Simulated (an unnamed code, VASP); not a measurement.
# As: VASP beside the unnamed code

```
As
1.0
     1.87999    1.08541    3.32765
    -1.87999    1.08541    3.32765
     0.00000   -2.17082    3.32765
As
2
Direct
  0.76951 0.76951 0.76951
  0.23049 0.23049 0.23049
```

Alike in both runs: task single point; functional LDA; k mesh 10 × 10 × 10; occupations fermi-dirac, width 0.3 eV; no spin polarisation.

|  | VASP | unnamed code |
| --- | --- | --- |
| version | VASP 6.6.1 | unnamed code |
| potentials or method | VASP PAW LDA potentials, release 64 (As), cutoff 500 eV | plane waves (420 eV) with PAW, scalar-relativistic |
| valence electrons in the cell | 10 | 30 |

|  | VASP | unnamed code | unnamed code less VASP |
| --- | --- | --- | --- |
| pressure (GPa) | 0.6 | 0.1 | -0.45 |
| traceless stress, the component that is largest in VASP (GPa) | 0.19 | 0.29 | +0.107 |

LDA's correlation is that of Perdew and Zunger in VASP and of Perdew and Wang (1992) in the unnamed code. VASP's potentials hold 10 valence electrons a cell and the unnamed code's 30, so a difference there can come from the potentials and not from the codes.

Cost of the runs:

|  | VASP | unnamed code |
| --- | --- | --- |
| wall time | not given | 3.2 s |
| run on | 1 core | 2 threads |
| processor | Intel Xeon 8259CL | Arm Neoverse V1 |
| launch command | `mpirun -np 1 vasp_std > vasp.out` | `dft run input.yaml --threads 2 --pin off --max-ram 5120MiB --backend cpu --events-out ev --progress --plain --runs-dir out` |

Each time is that of a single run on a shared host, so it is rough. A time includes anything else that the run computed. The unnamed code was a development build. These times show the scale of the cost.
